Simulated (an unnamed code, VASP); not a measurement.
BeH2 in VASP and in the unnamed code

The input INCAR:

```
SYSTEM = BeH2
PREC     = Accurate       ! precision mode
ENCUT    = 520            ! plane-wave cutoff, eV
EDIFF    = 1E-7           ! SCF threshold, eV
ISMEAR   = 0              ! smearing method
SIGMA    = 0.1            ! smearing width, eV
LREAL    = .FALSE.        ! projectors in reciprocal space
LASPH    = .TRUE.         ! aspherical terms in the spheres
NELM     = 100            ! most SCF steps
ALGO     = Normal         ! electronic algorithm
ISIF     = 2              ! what is computed and relaxed
LWAVE    = .FALSE.        ! write WAVECAR
LCHARG   = .FALSE.        ! write CHGCAR
GGA      = PE             ! functional
NBANDS   = 20             ! bands
```

The input KPOINTS:

```
regular mesh
0
G
  6 6 4
  0 0 0
```

POSCAR

```
BeH2
1.0
    3.8990254600      0.0000000000      0.0000000000
   -1.9495127300      3.3766551000      0.0000000000
    0.0000000000      0.0000000000      6.3670822600
Be H
4 8
Direct
    0.3333333300      0.6666666700      0.6874999900
    0.6666666700      0.3333333300      0.1874999900
    0.6666666700      0.3333333300      0.8125000100
    0.3333333300      0.6666666700      0.3125000100
    0.9174920200      0.4587460100      0.7832730900
    0.5412539900      0.4587460100      0.7832730900
    0.5412539900      0.0825079800      0.7832730900
    0.3333333300      0.6666666700      0.5000000000
    0.6666666700      0.3333333300      0.0000000000
    0.5412539900      0.0825079800      0.2167269100
    0.5412539900      0.4587460100      0.2167269100
    0.9174920200      0.4587460100      0.2167269100
```

Input for the unnamed code:

```yaml
crystal:
  lattice:
    - [3.89902546, 0.0, 0.0]
    - [-1.94951273, 3.3766551, 0.0]
    - [0.0, 0.0, 6.36708226]
  atoms:
    - { symbol: Be, position: [0.33333333, 0.66666667, 0.68749999] }
    - { symbol: Be, position: [0.66666667, 0.33333333, 0.18749999] }
    - { symbol: Be, position: [0.66666667, 0.33333333, 0.81250001] }
    - { symbol: Be, position: [0.33333333, 0.66666667, 0.31250001] }
    - { symbol: H, position: [0.91749202, 0.45874601, 0.78327309] }
    - { symbol: H, position: [0.54125399, 0.45874601, 0.78327309] }
    - { symbol: H, position: [0.54125399, 0.08250798, 0.78327309] }
    - { symbol: H, position: [0.33333333, 0.66666667, 0.5] }
    - { symbol: H, position: [0.66666667, 0.33333333, 0.0] }
    - { symbol: H, position: [0.54125399, 0.08250798, 0.21672691] }
    - { symbol: H, position: [0.54125399, 0.45874601, 0.21672691] }
    - { symbol: H, position: [0.91749202, 0.45874601, 0.21672691] }
basis:
  ecutwfc: 420
kpoints:
  mp_grid: { grid: [6, 6, 4] }
hamiltonian:
  xc: pbe
scf:
  occupations: { method: gaussian, width: 0.1 }
  lower_state_search: "off"
output:
  forces: true
  stress: true
  eigenvalues: true
```

Alike in both runs: task single point; functional PBE; k mesh 6 × 6 × 4; occupations gaussian, width 0.1 eV; no spin polarisation.

|  | VASP | unnamed code |
| --- | --- | --- |
| version | VASP 6.6.1 | unnamed code |
| potentials or method | VASP PAW PBE potentials, release 64 (Be, H), cutoff 520 eV | scalar-relativistic, plane waves, PAW |
| valence electrons in the cell | 16 | 16 |

|  | VASP | unnamed code | unnamed code less VASP |
| --- | --- | --- | --- |
| gap on the k mesh at the Fermi level (eV) | 6.36 | 6.40 | +0.038 |
| least direct gap on the mesh (eV) | 6.47 | 6.51 | +0.038 |
| rms of the force components (eV/Å) | 8.787 | 8.951 | +0.1635 |

Atom by atom the forces differ by 0.171 eV/Å (rms over components).

Run times:

|  | VASP | unnamed code |
| --- | --- | --- |
| wall time | not given | 2.5 s |
| run on | 1 core | 1 thread |
| processor | Intel Xeon 6975P-C | Arm Neoverse V2 |
| launch command | `mpirun -np 1 vasp_std > vasp.out` | `dft run input.yaml --threads 1 --pin off --max-ram 2560MiB --backend cpu --events-out ev --progress --plain --runs-dir out` |

Each run was timed once on a host shared with other jobs, which can slow it. A run may also have computed things that aren't shown. The unnamed code was a development build.
